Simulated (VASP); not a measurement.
# InAs (F-43m) in VASP: a series of runs

Runs on InAs. Level: LDA. Tasks: single point, relaxation of cell and atoms.

All numbers are computed with VASP 6.6.1; they aren't measurements. Logs are shortened: lines on timing, memory, paths and dates and some standing lists are left out, and cuts for length are marked.

## (1) The cell of the first run

The structure is cubic, space group F-43m (No. 216). Conventional cell: a = 6.026 Å, b = 6.026 Å, c = 6.026 Å, α = 90.00°, β = 90.00°, γ = 90.00°. In (site symmetry -43m) has 4 As at 2.61 Å within 3.4 Å. Within 3.4 Å of As (site symmetry -43m) lie 4 In at 2.61 Å.

## (2) Single point, LDA

INCAR reads:

```
SYSTEM = InAs
PREC = Accurate ; ENCUT = 520
EDIFF = 1E-6 ; ISMEAR = 0
SIGMA = 0.1 ; LREAL = .False.
LASPH = .True. ; NELM = 80
ALGO = Normal ; ISIF = 2
LWAVE = .False. ; LCHARG = .False.
NBANDS = 16
```

KPOINTS reads:

```
regular mesh
0
Gamma
  12 12 12
  0 0 0
```

POSCAR reads:

```
InAs
1.0
    0.0000000000      3.0129667633      3.0129667633
    3.0129667633      0.0000000000      3.0129667633
    3.0129667633      3.0129667633      0.0000000000
In As
1 1
Direct
    0.2500000000      0.2500000000      0.2500000000
    0.0000000000      0.0000000000      0.0000000000
```

Potentials or basis: VASP PAW LDA potentials, release 64 (In_d, As).

Started as:

```bash
> cat potpaw_LDA.64/In_d/POTCAR potpaw_LDA.64/As/POTCAR > POTCAR
> mpirun -np 1 vasp_std > vasp.out
```

OUTCAR:

```text
SYSTEM = InAs
   PREC = Accurate
   ENCUT = 520
   EDIFF = 1E-6
   ISMEAR = 0
   LREAL = .False.
   LASPH = .True.
   NELM = 80
   ISIF = 2

 ion  position               nearest neighbor table
   1  0.250  0.250  0.250-   2 2.61   2 2.61   2 2.61   2 2.61
   2  0.000  0.000  0.000-   1 2.61   1 2.61   1 2.61   1 2.61

  LATTYP: Found a face centered cubic cell.
 ALAT       =     6.0259335266

  Lattice vectors:

 A1 = (   0.0000000000,   3.0129667633,   3.0129667633)
 A2 = (   3.0129667633,   0.0000000000,   3.0129667633)
 A3 = (   3.0129667633,   3.0129667633,   0.0000000000)

Analysis of symmetry for initial positions (statically):
=====================================================================
 Subroutine PRICEL returns:
 Original cell was already a primitive cell.

 Routine SETGRP: Setting up the symmetry group for a
 face centered cubic supercell.

 Subroutine GETGRP returns: Found 24 space group operations
 (whereof 24 operations were pure point group operations)
 out of a pool of 48 trial point group operations.

The static configuration has the point symmetry T_d .

Analysis of symmetry for dynamics (positions and initial velocities):
=====================================================================
 Subroutine PRICEL returns:
 Original cell was already a primitive cell.

 Routine SETGRP: Setting up the symmetry group for a
 face centered cubic supercell.

 Subroutine GETGRP returns: Found 24 space group operations
 (whereof 24 operations were pure point group operations)
 out of a pool of 48 trial point group operations.

The dynamic configuration has the point symmetry T_d .

 Subroutine INISYM returns: Found 24 space group operations
 (whereof 24 operations are pure point group operations),
 and found     1 'primitive' translations

----------------------------------------------------------------------------------------

                                     Primitive cell

  volume of cell :      54.7032

  direct lattice vectors                    reciprocal lattice vectors
     0.000000000  3.012966763  3.012966763    -0.165949391  0.165949391  0.165949391
     3.012966763  0.000000000  3.012966763     0.165949391 -0.165949391  0.165949391
     3.012966763  3.012966763  0.000000000     0.165949391  0.165949391 -0.165949391

  length of vectors
     4.260978460  4.260978460  4.260978460     0.287432777  0.287432777  0.287432777

  position of ions in fractional coordinates (direct lattice)
     0.250000000  0.250000000  0.250000000
     0.000000000  0.000000000  0.000000000

  ion indices of the primitive-cell ions
   primitive index   ion index
                 1           1
                 2           2

----------------------------------------------------------------------------------------

 KPOINTS: regular mesh

Automatic generation of k-mesh.
 Grid dimensions read from file:
 generate k-points for:   12   12   12

 Generating k-lattice:

  Cartesian coordinates                     Fractional coordinates (reciprocal lattice)
    -0.013829116  0.013829116  0.013829116     0.083333333  0.000000000  0.000000000
     0.013829116 -0.013829116  0.013829116     0.000000000  0.083333333  0.000000000
     0.013829116  0.013829116 -0.013829116     0.000000000  0.000000000  0.083333333

  Length of vectors
     0.023952731  0.023952731  0.023952731

  Shift w.r.t. Gamma in fractional coordinates (k-lattice)
     0.000000000  0.000000000  0.000000000

 Subroutine IBZKPT returns following result:
 ===========================================

 Found     72 irreducible k-points:

 Following reciprocal coordinates:
            Coordinates               Weight
  0.000000  0.000000  0.000000      1.000000
  0.083333  0.000000  0.000000      8.000000
  0.166667  0.000000  0.000000      8.000000
  0.250000  0.000000  0.000000      8.000000
  0.333333  0.000000  0.000000      8.000000
  0.416667  0.000000  0.000000      8.000000
[... 16 lines left out ...]
  0.500000  0.166667  0.000000     24.000000
 -0.416667  0.166667  0.000000     24.000000
 [... further k-points ...]
   k-points           NKPTS =     72   k-points in BZ     NKDIM =     72   number of bands    NBANDS=     16
   number of dos      NEDOS =    301   number of ions     NIONS =      2
   total plane-waves  NPLWV =  32768
   dimension x,y,z NGX =    32 NGY =   32 NGZ =   32
   dimension x,y,z NGXF=    64 NGYF=   64 NGZF=   64
   ions per type =               1   1
   NGX,Y,Z   is equivalent  to a cutoff of  12.49, 12.49, 12.49 a.u.
   NGXF,Y,Z  is equivalent  to a cutoff of  24.97, 24.97, 24.97 a.u.
 SYSTEM =  InAs
   PREC   = accura    normal or accurate (medium, high low for compatibility)
   ISTART =      0    job   : 0-new  1-cont  2-samecut
   ICHARG =      2    charge: 1-file 2-atom 10-const
   ISPIN  =      1    spin polarized calculation?
   LNONCOLLINEAR =      F non collinear calculations
   LSORBIT =      F    spin-orbit coupling
[... 113 lines left out ...]
      6      -6.5254      2.00000
[... 8 lines left out ...]
     15      13.5077      0.00000
     16      13.5077      0.00000

 k-point     6 :       0.4167    0.0000    0.0000
  band No.  band energies     occupation
      1     -10.0594      2.00000
      2      -9.9016      2.00000
      3      -9.9016      2.00000
      4      -9.7934      2.00000
      5      -9.7934      2.00000
      6      -6.1735      2.00000
[... 8 lines left out ...]
     15      14.4346      0.00000
     16      14.4346      0.00000

 k-point     7 :       0.5000    0.0000    0.0000
  band No.  band energies     occupation
      1     -10.0674      2.00000
      2      -9.9002      2.00000
      3      -9.9002      2.00000
      4      -9.7920      2.00000
      5      -9.7920      2.00000
      6      -6.0230      2.00000
[... 8 lines left out ...]
     15      15.1823      0.00000
     16      15.1823      0.00000

 k-point     8 :       0.0833    0.0833    0.0000
  band No.  band energies     occupation
      1      -9.9501      2.00000
      2      -9.9279      2.00000
      3      -9.9279      2.00000
      4      -9.8025      2.00000
      5      -9.7988      2.00000
      6      -7.4382      2.00000
[... 8 lines left out ...]
     15      12.8324      0.00000
     16      14.2652      0.00000

 k-point     9 :       0.1667    0.0833    0.0000
  band No.  band energies     occupation
      1      -9.9720      2.00000
      2      -9.9218      2.00000
      3      -9.9204      2.00000
      4      -9.8045      2.00000
      5      -9.7972      2.00000
      6      -7.2700      2.00000
[... 8 lines left out ...]
     15      13.1568      0.00000
     16      13.8561      0.00000
[... 172 lines left out ...]
 k-point    19 :       0.1667    0.1667    0.0000
  band No.  band energies     occupation
      1      -9.9919      2.00000
      2      -9.9126      2.00000
      3      -9.9126      2.00000
      4      -9.8091      2.00000
      5      -9.7944      2.00000
      6      -7.1524      2.00000
[... 8 lines left out ...]
     15      13.7530      0.00000
     16      14.4867      0.00000

 k-point    20 :       0.2500    0.1667    0.0000
  band No.  band energies     occupation
      1     -10.0182      2.00000
      2      -9.9040      2.00000
      3      -9.9025      2.00000
      4      -9.8127      2.00000
      5      -9.7918      2.00000
      6      -6.9075      2.00000
[... 8 lines left out ...]
     15      14.4012      0.00000
     16      14.4408      0.00000

 k-point    21 :       0.3333    0.1667    0.0000
  band No.  band energies     occupation
      1     -10.0443      2.00000
      2      -9.8978      2.00000
      3      -9.8935      2.00000
      4      -9.8134      2.00000
      5      -9.7894      2.00000
      6      -6.5674      2.00000
[... 8 lines left out ...]
     15      14.4115      0.00000
     16      14.5982      0.00000

 k-point    22 :       0.4167    0.1667    0.0000
  band No.  band energies     occupation
      1     -10.0651      2.00000
      2      -9.8943      2.00000
      3      -9.8877      2.00000
      4      -9.8105      2.00000
      5      -9.7882      2.00000
      6      -6.1968      2.00000
[... 8 lines left out ...]
     15      14.4826      0.00000
     16      15.2363      0.00000

 k-point    23 :       0.5000    0.1667    0.0000
  band No.  band energies     occupation
      1     -10.0765      2.00000
      2      -9.8932      2.00000
      3      -9.8857      2.00000
      4      -9.8052      2.00000
      5      -9.7897      2.00000
      6      -5.9148      2.00000
[... 8 lines left out ...]
     15      14.7780      0.00000
     16      15.3032      0.00000

 k-point    24 :      -0.4167    0.1667    0.0000
  band No.  band energies     occupation
      1     -10.0764      2.00000
      2      -9.8937      2.00000
      3      -9.8873      2.00000
      4      -9.8000      2.00000
      5      -9.7941      2.00000
      6      -5.8702      2.00000
[... 8 lines left out ...]
     15      14.1243      0.00000
     16      14.4988      0.00000

 [... further k-points ...]

------------------------ aborting loop because EDIFF is reached ----------------------------------------

  FORCE on cell =-STRESS in cart. coord.  units (eV):
  Direction    XX          YY          ZZ          XY          YZ          ZX
  --------------------------------------------------------------------------------------
  -------------------------------------------------------------------------------------
  Total        0.0502567      0.0502567      0.0502567     -0.0000000     -0.0000000      0.0000000
  in kB        1.4719441      1.4719441      1.4719441     -0.0000000     -0.0000000      0.0000000
  external PRESSURE =       1.4719441 kB  Pullay stress =       0.0000000 kB

 VOLUME and BASIS-vectors are now :
 -----------------------------------------------------------------------------
  energy-cutoff  :      520.00
  volume of cell :       54.70
      direct lattice vectors                 reciprocal lattice vectors
     0.000000000  3.012966763  3.012966763    -0.165949391  0.165949391  0.165949391
     3.012966763  0.000000000  3.012966763     0.165949391 -0.165949391  0.165949391
     3.012966763  3.012966763  0.000000000     0.165949391  0.165949391 -0.165949391

 POSITION                                       TOTAL-FORCE (eV/Angst)
 -----------------------------------------------------------------------------------
      1.50648      1.50648      1.50648        -0.000000      0.000000     -0.000000
      0.00000      0.00000      0.00000         0.000000     -0.000000      0.000000
 -----------------------------------------------------------------------------------
    total drift:                                0.000000      0.000000      0.000000

  FREE ENERGIE OF THE ION-ELECTRON SYSTEM (eV)
  ---------------------------------------------------
  free  energy   TOTEN  =        -9.0298047167 eV

  energy  without entropy=       -9.0296556103  energy(sigma->0) =       -9.02973016
```

Wall time 42 s (1 thread of Intel Xeon Platinum 8124M at 3.00GHz (Skylake/Cascade Lake), shared host); peak memory 0.19 GiB.

Results:

* Free energy: -9.0298 eV
* Pressure: 0.1 GPa
* Band gap on the k mesh: zero (filled and empty bands touch)

Levels at points of the mesh, in eV from the Fermi level:
```
           k point  band 5  band 6  band 7  band 8  band 9  band 10  band 11  band 12  band 13  band 14
(0.00, 0.00, 0.00)  -14.30  -12.04   -0.40   -0.06   -0.06    -0.06     3.77     3.77     3.77     7.26
(0.50, 0.00, 0.00)  -14.29  -10.53   -5.95   -1.07   -1.07     0.77     4.56     4.56     6.64     8.84
(0.50, 0.50, 0.00)  -14.28   -9.97   -6.02   -2.44   -2.44     1.35     1.90     9.01     9.15     9.15
```

Caveat: semilocal functionals underestimate gaps, and a narrow one can read as zero; spin-orbit coupling is left out, which moves the levels of the heavy elements.

## (3) Single point, LDA

INCAR reads:

```
SYSTEM = InAs
ALGO     = Normal         ! electronic algorithm
EDIFF    = 1E-7           ! SCF threshold, eV
ENCUT    = 520            ! plane-wave cutoff, eV
ISIF     = 2              ! what is computed and relaxed
ISMEAR   = -1             ! smearing method
LASPH    = .TRUE.         ! aspherical terms in the spheres
LCHARG   = .FALSE.        ! write CHGCAR
LREAL    = .FALSE.        ! projectors in reciprocal space
LWAVE    = .FALSE.        ! write WAVECAR
NBANDS   = 16             ! bands
NELM     = 80             ! most SCF steps
PREC     = Accurate       ! precision mode
SIGMA    = 0.15           ! smearing width, eV
```

KPOINTS reads:

```
k-points
0
G
  12 12 12
  0 0 0
```

POSCAR reads:

```
InAs
1.0
    0.0000000000      3.0132298549      3.0132298549
    3.0132298549      0.0000000000      3.0132298549
    3.0132298549      3.0132298549      0.0000000000
In As
1 1
Direct
    0.2500000000      0.2500000000      0.2500000000
    0.0000000000      0.0000000000      0.0000000000
```

Potentials or basis: VASP PAW LDA potentials, release 64 (In_d, As).

Started as:

```bash
> cat potpaw_LDA.64/In_d/POTCAR potpaw_LDA.64/As/POTCAR > POTCAR
> mpirun -np 1 vasp_std > vasp.out
```

Run time: 40 s. Hardware: 1 thread of Intel Xeon Platinum 8124M at 3.00GHz (Skylake/Cascade Lake), shared host; peak memory 0.19 GiB.

It converged, with:

| Quantity | Value |
| --- | --- |
| Free energy | -9.0308 eV |
| Pressure | 0.1 GPa |
| Band gap on the k mesh | zero (filled and empty bands touch) |

Levels at points of the mesh, in eV from the Fermi level:
```csv
k point,band 5,band 6,band 7,band 8,band 9,band 10,band 11,band 12,band 13,band 14
"(0.00, 0.00, 0.00)",-14.61,-12.35,-0.71,-0.37,-0.37,-0.37,3.46,3.46,3.46,6.95
"(0.50, 0.00, 0.00)",-14.60,-10.83,-6.26,-1.38,-1.38,0.46,4.25,4.25,6.33,8.53
"(0.50, 0.50, 0.00)",-14.59,-10.28,-6.33,-2.75,-2.75,1.04,1.59,8.70,8.84,8.84
```

Caveat: semilocal functionals underestimate gaps, and a narrow one can read as zero; spin-orbit coupling is left out, which moves the levels of the heavy elements.

## (4) Relaxation of cell and atoms, LDA

INCAR reads:

```
  PREC = Accurate
  ENCUT = 600
  EDIFF = 1E-6
  ISMEAR = -1
  SIGMA = 0.15
  LREAL = False
  LASPH = True
  NELM = 60
  ALGO = Normal
  ISIF = 3
  LWAVE = False
  LCHARG = False
  GGA = CA
  IBRION = 2
  NSW = 80
  EDIFFG = -0.001
```

KPOINTS reads:

```
Automatic mesh
0
Gamma
  12 12 12
```

POSCAR reads:

```
InAs
1.0
    0.0000000000      3.0129667633      3.0129667633
    3.0129667633      0.0000000000      3.0129667633
    3.0129667633      3.0129667633      0.0000000000
In As
1 1
Direct
    0.2500000000      0.2500000000      0.2500000000
    0.0000000000      0.0000000000      0.0000000000
```

Started as:

```bash
> cat potpaw_LDA.64/In_d/POTCAR potpaw_LDA.64/As/POTCAR > POTCAR
> mpirun -np 1 vasp_std > vasp.out
```

Wall time 2.5 min (1 thread of Intel Xeon Platinum 8124M at 3.00GHz (Skylake/Cascade Lake), shared host); peak memory 0.23 GiB.

It converged, with:

```yaml
Free_energy: -9.0310 eV
Relaxed_volume: 27.44 Å³/atom
Relaxed_cell: a = 4.265 Å, b = 4.265 Å, c = 4.265 Å, α = 60.00°, β = 60.00°, γ = 60.00°
Space_group_after_relaxing_to_0.1_Å: F-43m (No. 216)
Energy_gained_by_relaxing: 0.1 meV/atom
Ionic_steps: 8
Pressure_after_relaxing: 0.0 GPa
Band_gap_on_the_k_mesh: zero (filled and empty bands touch)
```

Step by step:
```
step  energy change (eV)  largest force (eV/Å)  pressure (GPa)  volume (Å³)
   1              0.0000                0.0000            0.19        54.70
   2             -0.0001                0.0000           -0.08        54.96
   3             -0.0001                0.0000            0.01        54.89
   4             -0.0001                0.0000           -0.02        54.89
   5             -0.0001                0.0000           -0.03        54.89
   6             -0.0001                0.0000            0.03        54.85
   7             -0.0001                0.0000            0.01        54.87
   8             -0.0001                0.0000            0.00        54.88
```

Final structure:
```cif
data_structure
_symmetry_space_group_name_H-M 'P 1'
_symmetry_Int_Tables_number 1
_cell_length_a 4.2655
_cell_length_b 4.2655
_cell_length_c 4.2655
_cell_angle_alpha 60.000
_cell_angle_beta 60.000
_cell_angle_gamma 60.000
_cell_volume 54.88
loop_
_atom_site_label
_atom_site_type_symbol
_atom_site_fract_x
_atom_site_fract_y
_atom_site_fract_z
_atom_site_occupancy
In1 In 0.25000 0.25000 0.25000 1
As1 As 0.00000 0.00000 0.00000 1
```

Levels at points of the mesh, in eV from the Fermi level:
```
           k point  band 5  band 6  band 7  band 8  band 9  band 10  band 11  band 12  band 13
(0.00, 0.00, 0.00)  -14.60  -12.33   -0.72   -0.36   -0.36    -0.36     3.46     3.46     3.46
(0.50, 0.00, 0.00)  -14.60  -10.82   -6.24   -1.38   -1.38     0.46     4.25     4.25     6.33
(0.50, 0.50, 0.00)  -14.58  -10.27   -6.31   -2.74   -2.74     1.04     1.59     8.68     8.82
```

Caveat: semilocal functionals underestimate gaps, and a narrow one can read as zero; spin-orbit coupling is left out, which moves the levels of the heavy elements.

## (5) Relaxation of cell and atoms, LDA

This run uses another cell than the first one, of 28.47 Å³/atom.

INCAR reads:

```
SYSTEM = InAs
PREC = Accurate
ENCUT = 600
EDIFF = 1E-7
ISMEAR = 0
SIGMA = 0.1
LREAL = .False.
LASPH = .True.
NELM = 60
ALGO = Normal
ISIF = 3
LWAVE = .False.
LCHARG = .False.
GGA = CA
IBRION = 2
NSW = 100
EDIFFG = -0.002
```

KPOINTS reads:

```
regular mesh
0
Gamma
  12 12 12
  0 0 0
```

POSCAR reads:

```
InAs
1.0
    0.0000000000      3.0535616600      3.0535616600
    3.0535616600      0.0000000000      3.0535616600
    3.0535616600      3.0535616600      0.0000000000
In As
1 1
Direct
    0.2500000000      0.2500000000      0.2500000000
    0.0000000000      0.0000000000      0.0000000000
```

Started as:

```bash
> cat potpaw_LDA.64/In_d/POTCAR potpaw_LDA.64/As/POTCAR > POTCAR
> mpirun -np 1 vasp_std > vasp.out
```

Run time: 2.8 min. Hardware: 1 thread of Intel Xeon Platinum 8124M at 3.00GHz (Skylake/Cascade Lake), shared host; peak memory 0.24 GiB.

Results (log left out):

```yaml
Free_energy: -9.0301 eV
Relaxed_volume: 27.44 Å³/atom
Relaxed_cell: a = 4.265 Å, b = 4.265 Å, c = 4.265 Å, α = 60.00°, β = 60.00°, γ = 60.00°
Space_group_after_relaxing_to_0.1_Å: F-43m (No. 216)
Energy_gained_by_relaxing: 6.9 meV/atom
Ionic_steps: 6
Pressure_after_relaxing: 0.0 GPa
Band_gap_on_the_k_mesh: zero (filled and empty bands touch)
```

Step by step:
| step | energy change (eV) | largest force (eV/Å) | pressure (GPa) | volume (Å³) |
| --- | --- | --- | --- | --- |
| 1 | 0.0000 | 0.0000 | -2.06 | 56.94 |
| 2 | -0.0109 | 0.0000 | 1.03 | 53.98 |
| 3 | -0.0137 | 0.0000 | -0.01 | 54.87 |
| 4 | -0.0137 | 0.0000 | 0.04 | 54.83 |
| 5 | -0.0137 | 0.0000 | -0.02 | 54.89 |
| 6 | -0.0137 | 0.0000 | 0.00 | 54.87 |

Final structure:
```yaml
crystal:
  lattice:
    - [0.00000, 3.01603, 3.01603]
    - [3.01603, 0.00000, 3.01603]
    - [3.01603, 3.01603, 0.00000]
  atoms:
    - { symbol: In, position: [0.25000, 0.25000, 0.25000] }
    - { symbol: As, position: [0.00000, 0.00000, 0.00000] }
```

Levels at points of the mesh, in eV from the Fermi level:
| k point | band 6 | band 7 | band 8 | band 9 | band 10 | band 11 | band 12 | band 13 |
| --- | --- | --- | --- | --- | --- | --- | --- | --- |
| (0.00, 0.00, 0.00) | -12.02 | -0.41 | -0.06 | -0.06 | -0.06 | 3.77 | 3.77 | 3.77 |
| (0.50, 0.00, 0.00) | -10.52 | -5.93 | -1.07 | -1.07 | 0.77 | 4.55 | 4.55 | 6.64 |
| (0.50, 0.50, 0.00) | -9.96 | -6.01 | -2.43 | -2.43 | 1.35 | 1.90 | 8.99 | 9.13 |

Caveat: semilocal functionals underestimate gaps, and a narrow one can read as zero; spin-orbit coupling is left out, which moves the levels of the heavy elements.

## (6) Summary

```csv
task,cell,cutoff (eV),smearing,gap on the mesh (eV),pressure (GPa),relaxed volume (Å³/atom)
single point,"a = 4.261 Å, angles 60.0°, 2 atoms",520,gaussian 0.1 eV,none,0.1,-
single point,"a = 4.261 Å, angles 60.0°, 2 atoms",520,fermi-dirac 0.15 eV,none,0.1,-
relaxation of cell and atoms,"relaxed from a = 4.261 Å, angles 60.0°, 2 atoms",600,fermi-dirac 0.15 eV,none,0.0,27.44
relaxation of cell and atoms,"relaxed from a = 4.318 Å, angles 60.0°, 2 atoms",600,gaussian 0.1 eV,none,0.0,27.44
```

Alike in all rows: level LDA; potentials or basis VASP PAW LDA potentials, release 64 (In_d, As); no spin polarisation; k mesh 12 × 12 × 12.

Caveats: semilocal functionals underestimate gaps, and a narrow one can read as zero; spin-orbit coupling is left out, which moves the levels of the heavy elements.

Total energies depend on the potentials used, so only differences within one code and one set of settings carry meaning.
